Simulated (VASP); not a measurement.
# CaO (Fm-3m) in VASP: single point with PBE+D3(BJ)

Aim: the single point of CaO with PBE+D3(BJ).

Everything below comes from runs of VASP 6.6.1. Logs are shortened: lines on timing, memory, paths and dates and some standing lists are left out, and cuts for length are marked.

## (1) The cell of the first run

It takes space group Fm-3m (No. 225, cubic). The conventional cell has a = 4.783 Å, b = 4.783 Å, c = 4.783 Å, α = 90.00°, β = 90.00°, γ = 90.00°. Ca (site symmetry m-3m) has 6 O at 2.39 Å within 3.2 Å. Within 3.2 Å of O (site symmetry m-3m) lie 6 Ca at 2.39 Å.

## (2) Single point, PBE+D3(BJ)

INCAR

```
SYSTEM = CaO
PREC     = Accurate       ! precision mode
ENCUT    = 600            ! plane-wave cutoff, eV
EDIFF    = 1E-6           ! SCF threshold, eV
ISMEAR   = 0              ! smearing method
SIGMA    = 0.02           ! smearing width, eV
LREAL    = .FALSE.        ! projectors in reciprocal space
LASPH    = .TRUE.         ! aspherical terms in the spheres
NELM     = 120            ! most SCF steps
ALGO     = Normal         ! electronic algorithm
ISIF     = 2              ! what is computed and relaxed
LWAVE    = .FALSE.        ! write WAVECAR
LCHARG   = .FALSE.        ! write CHGCAR
GGA      = PE             ! functional
IVDW     = 12             ! dispersion correction
NBANDS   = 15             ! bands
GGA_COMPAT= .FALSE.
```

KPOINTS

```
regular mesh
0
G
  8 8 8
  0 0 0
```

POSCAR

```
CaO
1.0
    0.0000000000      2.3916960536      2.3916960536
    2.3916960536      0.0000000000      2.3916960536
    2.3916960536      2.3916960536      0.0000000000
Ca O
1 1
Direct
    0.0000000000      0.0000000000      0.0000000000
    0.5000000000      0.5000000000      0.5000000000
```

Potentials or basis: VASP PAW PBE potentials, release 64 (Ca_sv, O).

Command:

```sh
$ cat potpaw_PBE.64/Ca_sv/POTCAR potpaw_PBE.64/O/POTCAR > POTCAR
$ mpirun -np 1 vasp_std > vasp.out
```

OUTCAR:

```text
SYSTEM = CaO
   PREC = Accurate
   ENCUT = 600
   EDIFF = 1E-6
   ISMEAR = 0
   LREAL = .FALSE.
   LASPH = .TRUE.
   NELM = 120
   ISIF = 2
   GGA = PE
   IVDW = 12
 IVDW          = 12

 ion  position               nearest neighbor table
   1  0.000  0.000  0.000-   2 2.39   2 2.39   2 2.39   2 2.39   2 2.39   2 2.39
   2  0.500  0.500  0.500-   1 2.39   1 2.39   1 2.39   1 2.39   1 2.39   1 2.39

  LATTYP: Found a face centered cubic cell.
 ALAT       =     4.7833921072

  Lattice vectors:

 A1 = (   0.0000000000,   2.3916960536,   2.3916960536)
 A2 = (   2.3916960536,   0.0000000000,   2.3916960536)
 A3 = (   2.3916960536,   2.3916960536,   0.0000000000)

Analysis of symmetry for initial positions (statically):
=====================================================================
 Subroutine PRICEL returns:
 Original cell was already a primitive cell.

 Routine SETGRP: Setting up the symmetry group for a
 face centered cubic supercell.

 Subroutine GETGRP returns: Found 48 space group operations
 (whereof 48 operations were pure point group operations)
 out of a pool of 48 trial point group operations.

The static configuration has the point symmetry O_h .

Analysis of symmetry for dynamics (positions and initial velocities):
=====================================================================
 Subroutine PRICEL returns:
 Original cell was already a primitive cell.

 Routine SETGRP: Setting up the symmetry group for a
 face centered cubic supercell.

 Subroutine GETGRP returns: Found 48 space group operations
 (whereof 48 operations were pure point group operations)
 out of a pool of 48 trial point group operations.

The dynamic configuration has the point symmetry O_h .

 Subroutine INISYM returns: Found 48 space group operations
 (whereof 48 operations are pure point group operations),
 and found     1 'primitive' translations

----------------------------------------------------------------------------------------

                                     Primitive cell

  volume of cell :      27.3620

  direct lattice vectors                    reciprocal lattice vectors
     0.000000000  2.391696054  2.391696054    -0.209056665  0.209056665  0.209056665
     2.391696054  0.000000000  2.391696054     0.209056665 -0.209056665  0.209056665
     2.391696054  2.391696054  0.000000000     0.209056665  0.209056665 -0.209056665

  length of vectors
     3.382368996  3.382368996  3.382368996     0.362096765  0.362096765  0.362096765

  position of ions in fractional coordinates (direct lattice)
     0.000000000  0.000000000  0.000000000
     0.500000000  0.500000000  0.500000000

  ion indices of the primitive-cell ions
   primitive index   ion index
                 1           1
                 2           2

----------------------------------------------------------------------------------------

 KPOINTS: regular mesh

Automatic generation of k-mesh.
 Grid dimensions read from file:
 generate k-points for:    8    8    8

 Generating k-lattice:

  Cartesian coordinates                     Fractional coordinates (reciprocal lattice)
    -0.026132083  0.026132083  0.026132083     0.125000000  0.000000000  0.000000000
     0.026132083 -0.026132083  0.026132083     0.000000000  0.125000000  0.000000000
     0.026132083  0.026132083 -0.026132083     0.000000000  0.000000000  0.125000000

  Length of vectors
     0.045262096  0.045262096  0.045262096

  Shift w.r.t. Gamma in fractional coordinates (k-lattice)
     0.000000000  0.000000000  0.000000000

 Subroutine IBZKPT returns following result:
 ===========================================

 Found     29 irreducible k-points:

 Following reciprocal coordinates:
            Coordinates               Weight
  0.000000  0.000000  0.000000      1.000000
  0.125000  0.000000  0.000000      8.000000
  0.250000  0.000000  0.000000      8.000000
  0.375000  0.000000  0.000000      8.000000
  0.500000  0.000000  0.000000      4.000000
  0.125000  0.125000  0.000000      6.000000
[... 16 lines left out ...]
  0.500000  0.250000  0.125000     48.000000
 -0.375000  0.250000  0.125000     24.000000
 [... further k-points ...]
   k-points           NKPTS =     29   k-points in BZ     NKDIM =     29   number of bands    NBANDS=     15
   number of dos      NEDOS =    301   number of ions     NIONS =      2
   total plane-waves  NPLWV =  21952
   dimension x,y,z NGX =    28 NGY =   28 NGZ =   28
   dimension x,y,z NGXF=    56 NGYF=   56 NGZF=   56
   ions per type =               1   1
   NGX,Y,Z   is equivalent  to a cutoff of  13.76, 13.76, 13.76 a.u.
   NGXF,Y,Z  is equivalent  to a cutoff of  27.52, 27.52, 27.52 a.u.
 SYSTEM =  CaO
   PREC   = accura    normal or accurate (medium, high low for compatibility)
   ISTART =      0    job   : 0-new  1-cont  2-samecut
   ICHARG =      2    charge: 1-file 2-atom 10-const
   ISPIN  =      1    spin polarized calculation?
   LNONCOLLINEAR =      F non collinear calculations
   LSORBIT =      F    spin-orbit coupling
   LASPH  =      T    aspherical Exc in radial PAW
   ENCUT  =  600.0 eV  44.10 Ry    6.64 a.u.   6.76  6.76  6.76*2*pi/ulx,y,z
   NELM   =    120;   NELMIN=  2; NELMDL= -5     # of ELM steps
   EDIFF  = 0.1E-05   stopping-criterion for ELM
   LREAL  =      F    real-space projection
[... 7 lines left out ...]
   TEBEG  =    0.0;   TEEND  =   0.0 temperature during run
   PSTRESS=    0.0 pullay stress
   NELECT =      16.0000    total number of electrons
   NUPDOWN=      -1.0000    fix difference up-down
   EMIN   =  10.00;   EMAX   =-10.00  energy-range for DOS
   EFERMI =   0.00;   METHOD = LEGACY
   ISMEAR =     0;   SIGMA  =   0.02  broadening in eV -4-tet -1-fermi 0-gaus
   EFERMI_NEDOS =   21; number of points for ismear=-14 and -15
   IALGO  =     38    algorithm
   IMIX   =      4    mixing-type and parameters
     AMIX     =   0.40;   BMIX     =  1.00
     AMIX_MAG =   1.60;   BMIX_MAG =  1.00
  volume/ion in A,a.u.               =      13.68        92.32
  Fermi-wavevector in a.u.,A,eV,Ry     =   1.368985  2.587007 25.498967  1.874121
  Thomas-Fermi vector in A             =   2.494901
   LORBIT       =      0    0 simple, 1 ext, 2 COOP (PROOUT), +10 PAW based schemes
   GGA     = PE    functional components
   LHFCALC =     F    Hartree Fock is set to
   AEXX    =    0.0000 exact exchange contribution
   IVDW    =    12    specifies the selected vdW correction
   LEPSILON=     F    determine dielectric tensor
   LRPA    =     F    only Hartree local field effects (RPA)
 non-spin polarized calculation
 Gauss-broadening in eV      SIGMA  =   0.02
  energy-cutoff  :      600.00
  volume of cell :       27.36
 maximum number of plane-waves:       941
   NGX = 13   NGY = 13   NGZ = 13

 number of electron      15.9999997 magnetization

 Free energy of the ion-electron system (eV)
  ---------------------------------------------------
  ext. energy  EPLUGINS =         0.00000000
  ---------------------------------------------------
  free energy    TOTEN  =       -12.79546924 eV

  energy without entropy =      -12.79546924  energy(sigma->0) =      -12.79546924

 E-fermi :   2.5659     XC(G=0): -10.5456

 val. band max:        2.4310377716   @ k =   0.0000   0.0000   0.0000
 cond. band min:       6.0629077592   @ k =   0.5000   0.5000   0.0000
 fundamental gap:      3.6318699876
 Fermi energy:         2.5659009568

 k-point     1 :       0.0000    0.0000    0.0000
  band No.  band energies     occupation
      1     -35.1467      2.00000
      2     -15.9002      2.00000
      3     -15.9002      2.00000
      4     -15.9002      2.00000
      5     -13.1294      2.00000
      6       2.4310      2.00000
      7       2.4310      2.00000
      8       2.4310      2.00000
      9       7.2628      0.00000
     10       8.6923      0.00000
     11       8.6923      0.00000
     12       8.6923      0.00000
     13      10.2214      0.00000
     14      10.2214      0.00000
     15      17.5957      0.00000

 k-point     2 :       0.1250    0.0000    0.0000
  band No.  band energies     occupation
      1     -35.1308      2.00000
      2     -16.1277      2.00000
      3     -15.9084      2.00000
      4     -15.9084      2.00000
      5     -12.8919      2.00000
      6       1.8925      2.00000
      7       2.2150      2.00000
      8       2.2150      2.00000
      9       7.9485      0.00000
     10       8.6548      0.00000
     11       8.9614      0.00000
     12       8.9614      0.00000
     13      10.5980      0.00000
     14      10.5980      0.00000
     15      18.1887      0.00000

 k-point     3 :       0.2500    0.0000    0.0000
  band No.  band energies     occupation
      1     -35.0921      2.00000
      2     -16.5758      2.00000
      3     -15.9282      2.00000
      4     -15.9282      2.00000
      5     -12.4180      2.00000
      6       0.8800      2.00000
      7       1.7530      2.00000
      8       1.7530      2.00000
      9       8.7315      0.00000
     10       9.4134      0.00000
     11       9.6675      0.00000
     12       9.6675      0.00000
     13      11.5026      0.00000
     14      11.5026      0.00000
     15      18.5250      0.00000

 k-point     4 :       0.3750    0.0000    0.0000
  band No.  band energies     occupation
      1     -35.0531      2.00000
      2     -16.9431      2.00000
      3     -15.9478      2.00000
      4     -15.9478      2.00000
      5     -12.0214      2.00000
      6       0.0638      2.00000
      7       1.3523      2.00000
      8       1.3523      2.00000
      9       9.1989      0.00000
     10      10.4847      0.00000
     11      10.4847      0.00000
     12      10.6414      0.00000
     13      12.4859      0.00000
     14      12.4859      0.00000
     15      17.4171      0.00000
[... 307 lines left out ...]
 k-point    22 :       0.3750    0.2500    0.1250
  band No.  band energies     occupation
      1     -35.0639      2.00000
      2     -16.6155      2.00000
      3     -16.0670      2.00000
      4     -15.9659      2.00000
      5     -12.3739      2.00000
      6       0.5903      2.00000
      7       1.6354      2.00000
      8       1.9118      2.00000
      9       7.8315      0.00000
     10       9.6468      0.00000
     11      10.3723      0.00000
     12      10.7020      0.00000
     13      11.4922      0.00000
     14      12.7226      0.00000
     15      19.0018      0.00000

 k-point    23 :       0.5000    0.2500    0.1250
  band No.  band energies     occupation
      1     -35.0330      2.00000
      2     -16.7760      2.00000
      3     -16.1350      2.00000
      4     -16.0049      2.00000
      5     -12.2249      2.00000
      6       0.4096      2.00000
      7       1.3402      2.00000
      8       1.5799      2.00000
      9       8.3465      0.00000
     10      10.0096      0.00000
     11      10.9762      0.00000
     12      11.0943      0.00000
     13      12.4615      0.00000
     14      13.6734      0.00000
     15      17.3956      0.00000

 k-point    24 :      -0.3750    0.2500    0.1250
  band No.  band energies     occupation
      1     -35.0201      2.00000
      2     -16.8407      2.00000
      3     -16.1508      2.00000
      4     -16.0316      2.00000
      5     -12.1680      2.00000
      6       0.3579      2.00000
      7       1.2892      2.00000
      8       1.3546      2.00000
      9       9.2370      0.00000
     10       9.3182      0.00000
     11      11.2723      0.00000
     12      11.4800      0.00000
     13      12.7546      0.00000
     14      14.4913      0.00000
     15      16.4549      0.00000

 [... further k-points ...]

------------------------ aborting loop because EDIFF is reached ----------------------------------------

 Edisp (eV)   -0.55250

 E8    (eV) :    -0.2479

  FORCE on cell =-STRESS in cart. coord.  units (eV):
  Direction    XX          YY          ZZ          XY          YZ          ZX
  --------------------------------------------------------------------------------------
  -------------------------------------------------------------------------------------
  Total       0.08488     0.08488     0.08488     0.00000     0.00000     0.00000
  in kB       4.97042     4.97042     4.97042     0.00000     0.00000     0.00000
  external pressure =        4.97 kB  Pullay stress =        0.00 kB

 VOLUME and BASIS-vectors are now :
 -----------------------------------------------------------------------------
  energy-cutoff  :      600.00
  volume of cell :       27.36
      direct lattice vectors                 reciprocal lattice vectors
     0.000000000  2.391696054  2.391696054    -0.209056665  0.209056665  0.209056665
     2.391696054  0.000000000  2.391696054     0.209056665 -0.209056665  0.209056665
     2.391696054  2.391696054  0.000000000     0.209056665  0.209056665 -0.209056665

 POSITION                                       TOTAL-FORCE (eV/Angst)
 -----------------------------------------------------------------------------------
      0.00000      0.00000      0.00000         0.000000     -0.000000      0.000000
      2.39170      2.39170      2.39170        -0.000000      0.000000     -0.000000
 -----------------------------------------------------------------------------------
    total drift:                                0.000000      0.000000      0.000000

  FREE ENERGIE OF THE ION-ELECTRON SYSTEM (eV)
  ---------------------------------------------------
  free  energy   TOTEN  =       -13.3479677365 eV

  energy  without entropy=      -13.3479677365  energy(sigma->0) =      -13.34796774
```

Run time: 34 s. Hardware: 1 thread of Intel Xeon 8481C, shared host; peak memory 0.17 GiB.

What came out:

| Item | Value |
| --- | --- |
| Free energy | -13.3480 eV |
| Pressure | 0.5 GPa |
| Band gap on the k mesh | 3.63 eV (least direct gap 4.00 eV) |
| Dispersion energy per atom | -0.276 eV |
